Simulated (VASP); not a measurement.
# CoGe3 (Fm-3m) in VASP: single point with r2SCAN

Aim: the single point of CoGe3 with r2SCAN.

Everything below comes from runs of VASP 6.6.1. Logs are shortened: lines on timing, memory, paths and dates and some standing lists are left out, and cuts for length are marked.

## Step 1: The cell of the first run

Symmetry: Fm-3m, No. 225, cubic system. Conventional cell: a = 6.327 Å, b = 6.327 Å, c = 6.327 Å, α = 90.00°, β = 90.00°, γ = 90.00°. Within 3.6 Å of Ge (site symmetry -43m) lie 10 Ge at 2.74 to 3.16 Å and 4 Co at 2.74 Å. Ge (site symmetry m-3m) has 8 Ge at 2.74 Å and 6 Co at 3.16 Å within 3.6 Å. Within 3.6 Å of Co (site symmetry m-3m) lie 14 Ge at 2.74 to 3.16 Å.

## Step 2: Single point, r2SCAN

Input file POSCAR:

```
CoGe3
1.0
    0.0000000000      3.1636385834      3.1636385834
    3.1636385834      0.0000000000      3.1636385834
    3.1636385834      3.1636385834      0.0000000000
Ge Co
3 1
Direct
    0.2500000000      0.2500000000      0.2500000000
    0.7500000000      0.7500000000      0.7500000000
    0.5000000000      0.5000000000      0.5000000000
    0.0000000000      0.0000000000      0.0000000000
```

Input file INCAR.step1:

```
SYSTEM = CoGe3
ALGO     = Normal         ! electronic algorithm
EDIFF    = 1E-4           ! SCF threshold, eV
ENCUT    = 520            ! plane-wave cutoff, eV
GGA      = PE             ! functional
ISMEAR   = 0              ! smearing method
LASPH    = .TRUE.         ! aspherical terms in the spheres
LCHARG   = .FALSE.        ! write CHGCAR
LREAL    = .FALSE.        ! projectors in reciprocal space
LWAVE    = .TRUE.         ! write WAVECAR
NBANDS   = 34             ! bands
NELM     = 80             ! most SCF steps
PREC     = Accurate       ! precision mode
SIGMA    = 0.1            ! smearing width, eV
```

Input file INCAR.step2:

```
SYSTEM = CoGe3
ALGO     = Normal         ! electronic algorithm
EDIFF    = 1E-6           ! SCF threshold, eV
ENCUT    = 520            ! plane-wave cutoff, eV
ISIF     = 2              ! what is computed and relaxed
ISMEAR   = 0              ! smearing method
ISTART   = 1            
LASPH    = .TRUE.         ! aspherical terms in the spheres
LCHARG   = .TRUE.         ! write CHGCAR
LELF     = .TRUE.         ! ELF
LMIXTAU  = .TRUE.       
LREAL    = .FALSE.        ! projectors in reciprocal space
LVHAR    = .TRUE.       
LWAVE    = .FALSE.        ! write WAVECAR
METAGGA  = R2SCAN         ! meta-GGA
NBANDS   = 34             ! bands
NELM     = 80             ! most SCF steps
PREC     = Accurate       ! precision mode
SIGMA    = 0.1            ! smearing width, eV
```

Input file KPOINTS:

```
k-points
0
G
  12 12 12
  0 0 0
```

Potentials or basis: VASP PAW PBE potentials, release 64 (Ge_d, Co).

Run with:

```
> cat potpaw_PBE.64/Ge_d/POTCAR potpaw_PBE.64/Co/POTCAR > POTCAR
> cp INCAR.step1 INCAR
> mpirun -np 1 vasp_std > vasp.out
> cp INCAR.step2 INCAR
> mpirun -np 1 vasp_std > vasp.out
```

OUTCAR:

```text
SYSTEM = CoGe3
   EDIFF = 1E-6
   ENCUT = 520
   ISIF = 2
   ISMEAR = 0
   ISTART = 1
   LASPH = .TRUE.
   LREAL = .FALSE.
   METAGGA = R2SCAN
   NELM = 80
   PREC = Accurate

 ion  position               nearest neighbor table
   1  0.250  0.250  0.250-   4 2.74   4 2.74   4 2.74   3 2.74   3 2.74   3 2.74   4 2.74   3 2.74

   2  0.750  0.750  0.750-   3 2.74   3 2.74   3 2.74   4 2.74   4 2.74   4 2.74   4 2.74   3 2.74

   3  0.500  0.500  0.500-   1 2.74   1 2.74   1 2.74   2 2.74   2 2.74   2 2.74   2 2.74   1 2.74

   4  0.000  0.000  0.000-   2 2.74   2 2.74   2 2.74   1 2.74   1 2.74   1 2.74   2 2.74   1 2.74

  LATTYP: Found a face centered cubic cell.
 ALAT       =     6.3272771668

  Lattice vectors:

 A1 = (   0.0000000000,   3.1636385834,   3.1636385834)
 A2 = (   3.1636385834,   0.0000000000,   3.1636385834)
 A3 = (   3.1636385834,   3.1636385834,   0.0000000000)

Analysis of symmetry for initial positions (statically):
=====================================================================
 Subroutine PRICEL returns:
 Original cell was already a primitive cell.

 Routine SETGRP: Setting up the symmetry group for a
 face centered cubic supercell.

 Subroutine GETGRP returns: Found 48 space group operations
 (whereof 48 operations were pure point group operations)
 out of a pool of 48 trial point group operations.

The static configuration has the point symmetry O_h .

Analysis of symmetry for dynamics (positions and initial velocities):
=====================================================================
 Subroutine PRICEL returns:
 Original cell was already a primitive cell.

 Routine SETGRP: Setting up the symmetry group for a
 face centered cubic supercell.

 Subroutine GETGRP returns: Found 48 space group operations
 (whereof 48 operations were pure point group operations)
 out of a pool of 48 trial point group operations.

The dynamic configuration has the point symmetry O_h .

 Subroutine INISYM returns: Found 48 space group operations
 (whereof 48 operations are pure point group operations),
 and found     1 'primitive' translations

----------------------------------------------------------------------------------------

                                     Primitive cell

  volume of cell :      63.3272

  direct lattice vectors                    reciprocal lattice vectors
     0.000000000  3.163638583  3.163638583    -0.158045866  0.158045866  0.158045866
     3.163638583  0.000000000  3.163638583     0.158045866 -0.158045866  0.158045866
     3.163638583  3.163638583  0.000000000     0.158045866  0.158045866 -0.158045866

  length of vectors
     4.474060591  4.474060591  4.474060591     0.273743470  0.273743470  0.273743470

  position of ions in fractional coordinates (direct lattice)
     0.250000000  0.250000000  0.250000000
     0.750000000  0.750000000  0.750000000
     0.500000000  0.500000000  0.500000000
     0.000000000  0.000000000  0.000000000

  ion indices of the primitive-cell ions
   primitive index   ion index
                 1           1
                 2           2
                 3           3
                 4           4

----------------------------------------------------------------------------------------

 KPOINTS: k-points

Automatic generation of k-mesh.
 Grid dimensions read from file:
 generate k-points for:   12   12   12

 Generating k-lattice:

  Cartesian coordinates                     Fractional coordinates (reciprocal lattice)
    -0.013170489  0.013170489  0.013170489     0.083333333  0.000000000  0.000000000
     0.013170489 -0.013170489  0.013170489     0.000000000  0.083333333  0.000000000
     0.013170489  0.013170489 -0.013170489     0.000000000  0.000000000  0.083333333

  Length of vectors
     0.022811956  0.022811956  0.022811956

  Shift w.r.t. Gamma in fractional coordinates (k-lattice)
     0.000000000  0.000000000  0.000000000

 Subroutine IBZKPT returns following result:
 ===========================================

 Found     72 irreducible k-points:

 Following reciprocal coordinates:
            Coordinates               Weight
  0.000000  0.000000  0.000000      1.000000
  0.083333  0.000000  0.000000      8.000000
  0.166667  0.000000  0.000000      8.000000
  0.250000  0.000000  0.000000      8.000000
  0.333333  0.000000  0.000000      8.000000
  0.416667  0.000000  0.000000      8.000000
[... 16 lines left out ...]
  0.500000  0.166667  0.000000     24.000000
 -0.416667  0.166667  0.000000     24.000000
 [... further k-points ...]
   k-points           NKPTS =     72   k-points in BZ     NKDIM =     72   number of bands    NBANDS=     34
   number of dos      NEDOS =    301   number of ions     NIONS =      4
   total plane-waves  NPLWV =  46656
   dimension x,y,z NGX =    36 NGY =   36 NGZ =   36
   dimension x,y,z NGXF=    72 NGYF=   72 NGZF=   72
   ions per type =               3   1
   NGX,Y,Z   is equivalent  to a cutoff of  13.38, 13.38, 13.38 a.u.
   NGXF,Y,Z  is equivalent  to a cutoff of  26.75, 26.75, 26.75 a.u.
 SYSTEM =  CoGe3
   PREC   = accura    normal or accurate (medium, high low for compatibility)
   ISTART =      1    job   : 0-new  1-cont  2-samecut
   ICHARG =      0    charge: 1-file 2-atom 10-const
   ISPIN  =      1    spin polarized calculation?
   LNONCOLLINEAR =      F non collinear calculations
   LSORBIT =      F    spin-orbit coupling
   LASPH  =      T    aspherical Exc in radial PAW
   ENCUT  =  520.0 eV  38.22 Ry    6.18 a.u.   8.32  8.32  8.32*2*pi/ulx,y,z
   NELM   =     80;   NELMIN=  2; NELMDL=  0     # of ELM steps
   EDIFF  = 0.1E-05   stopping-criterion for ELM
   LREAL  =      F    real-space projection
   EDIFFG = 0.1E-04   stopping-criterion for IOM
   NSW    =      0    number of steps for IOM
   IBRION =     -1    ionic relax: 0-MD 1-quasi-New 2-CG
   NFREE  =      0    steps in history (QN), initial steepest desc. (CG)
   ISIF   =      2    stress and relaxation
   ISYM   =      2    0-nonsym 1-usesym 2-fastsym
   POTIM  = 0.5000    time-step for ionic-motion
   TEBEG  =    0.0;   TEEND  =   0.0 temperature during run
   PSTRESS=    0.0 pullay stress
   NELECT =      51.0000    total number of electrons
   NUPDOWN=      -1.0000    fix difference up-down
   EMIN   =  10.00;   EMAX   =-10.00  energy-range for DOS
   EFERMI =   0.00;   METHOD = LEGACY
   ISMEAR =     0;   SIGMA  =   0.10  broadening in eV -4-tet -1-fermi 0-gaus
   EFERMI_NEDOS =   21; number of points for ismear=-14 and -15
   IALGO  =     38    algorithm
   IMIX   =      4    mixing-type and parameters
     AMIX     =   0.40;   BMIX     =  1.00
     AMIX_MAG =   1.60;   BMIX_MAG =  1.00
  volume/ion in A,a.u.               =      15.83       106.84
  Fermi-wavevector in a.u.,A,eV,Ry     =   1.523122  2.878283 31.564165  2.319901
  Thomas-Fermi vector in A             =   2.631608
   LORBIT       =      0    0 simple, 1 ext, 2 COOP (PROOUT), +10 PAW based schemes
   METAGGA = R2SCAN    functional components
   LHFCALC =     F    Hartree Fock is set to
   AEXX    =    0.0000 exact exchange contribution
   IVDW    =     0    specifies the selected vdW correction
   LEPSILON=     F    determine dielectric tensor
   LRPA    =     F    only Hartree local field effects (RPA)
 non-spin polarized calculation
 Gauss-broadening in eV      SIGMA  =   0.10
  energy-cutoff  :      520.00
  volume of cell :       63.33
 maximum number of plane-waves:      1731
 NGX is ok and might be reduce to    36
   NGX = 17   NGY = 17   NGZ = 17

 number of electron      50.9999988 magnetization

 Free energy of the ion-electron system (eV)
  ---------------------------------------------------
  ext. energy  EPLUGINS =         0.00000000
  ---------------------------------------------------
  free energy    TOTEN  =       -52.28932786 eV

  energy without entropy =      -52.27820092  energy(sigma->0) =      -52.28376439

 E-fermi :   7.9622     XC(G=0): -13.2351

 val. band max:        7.9465111918   @ k =  -0.3333   0.5000   0.1667
 cond. band min:       7.9925234464   @ k =   0.1667   0.0833   0.0000
 fundamental gap:      0.0460122546
 Fermi energy:         7.9621675023

 k-point     1 :       0.0000    0.0000    0.0000
  band No.  band energies     occupation
      1     -17.7750      2.00000
      2     -17.7750      2.00000
      3     -17.7749      2.00000
      4     -17.7539      2.00000
      5     -17.7539      2.00000
      6     -17.5059      2.00000
[... 26 lines left out ...]
     33      14.2200      0.00000
     34      14.6440      0.00000

 k-point     2 :       0.0833    0.0000    0.0000
  band No.  band energies     occupation
      1     -17.7756      2.00000
      2     -17.7756      2.00000
      3     -17.7750      2.00000
      4     -17.7531      2.00000
      5     -17.7531      2.00000
      6     -17.5051      2.00000
[... 26 lines left out ...]
     33      14.6709      0.00000
     34      14.9963      0.00000

 k-point     3 :       0.1667    0.0000    0.0000
  band No.  band energies     occupation
      1     -17.7772      2.00000
      2     -17.7772      2.00000
      3     -17.7750      2.00000
      4     -17.7508      2.00000
      5     -17.7508      2.00000
      6     -17.5023      2.00000
[... 26 lines left out ...]
     33      15.8317      0.00000
     34      15.9214      0.00000
[... 704 lines left out ...]
 k-point    23 :       0.5000    0.1667    0.0000
  band No.  band energies     occupation
      1     -17.7848      2.00000
      2     -17.7822      2.00000
      3     -17.7738      2.00000
      4     -17.7423      2.00000
      5     -17.7396      2.00000
      6     -17.4931      2.00000
[... 26 lines left out ...]
     33      15.7406      0.00000
     34      16.7271      0.00000

 k-point    24 :      -0.4167    0.1667    0.0000
  band No.  band energies     occupation
      1     -17.7844      2.00000
      2     -17.7822      2.00000
      3     -17.7742      2.00000
      4     -17.7414      2.00000
      5     -17.7400      2.00000
      6     -17.4905      2.00000
[... 26 lines left out ...]
     33      16.6477      0.00000
     34      16.9947      0.00000

 [... further k-points ...]

------------------------ aborting loop because EDIFF is reached ----------------------------------------

  FORCE on cell =-STRESS in cart. coord.  units (eV):
  Direction    XX          YY          ZZ          XY          YZ          ZX
  --------------------------------------------------------------------------------------
  -------------------------------------------------------------------------------------
  Total       -1.4320034     -1.4320034     -1.4320034      0.0000000      0.0000000      0.0000000
  in kB      -36.2296422    -36.2296422    -36.2296422      0.0000000      0.0000000      0.0000000
  external PRESSURE =     -36.2296422 kB  Pullay stress =       0.0000000 kB

 VOLUME and BASIS-vectors are now :
 -----------------------------------------------------------------------------
  energy-cutoff  :      520.00
  volume of cell :       63.33
      direct lattice vectors                 reciprocal lattice vectors
     0.000000000  3.163638583  3.163638583    -0.158045866  0.158045866  0.158045866
     3.163638583  0.000000000  3.163638583     0.158045866 -0.158045866  0.158045866
     3.163638583  3.163638583  0.000000000     0.158045866  0.158045866 -0.158045866

 POSITION                                       TOTAL-FORCE (eV/Angst)
 -----------------------------------------------------------------------------------
      1.58182      1.58182      1.58182        -0.000000      0.000000      0.000000
      4.74546      4.74546      4.74546        -0.000000     -0.000000     -0.000000
      3.16364      3.16364      3.16364         0.000000      0.000000      0.000000
      0.00000      0.00000      0.00000         0.000000      0.000000      0.000000
 -----------------------------------------------------------------------------------
    total drift:                                0.000000      0.000000      0.000000

  FREE ENERGIE OF THE ION-ELECTRON SYSTEM (eV)
  ---------------------------------------------------
  free  energy   TOTEN  =       -52.2893278583 eV

  energy  without entropy=      -52.2782009198  energy(sigma->0) =      -52.28376439
```

It took 17 min on 1 thread of Intel Xeon 8259CL, shared host; peak memory 0.3 GiB.

Results:

| Property | Result |
| --- | --- |
| Free energy | -52.2893 eV |
| Pressure | -3.6 GPa |
| Band gap on the k mesh | zero (an odd number of electrons rules out a gap without spin polarisation) |

Caveat: the cell stands under tension; the PAW data sets were made with another functional, which shifts forces and pressure a little; the run has no spin polarisation. Spin polarisation is off, so any magnetic state and its effect on volume and gap are missing.
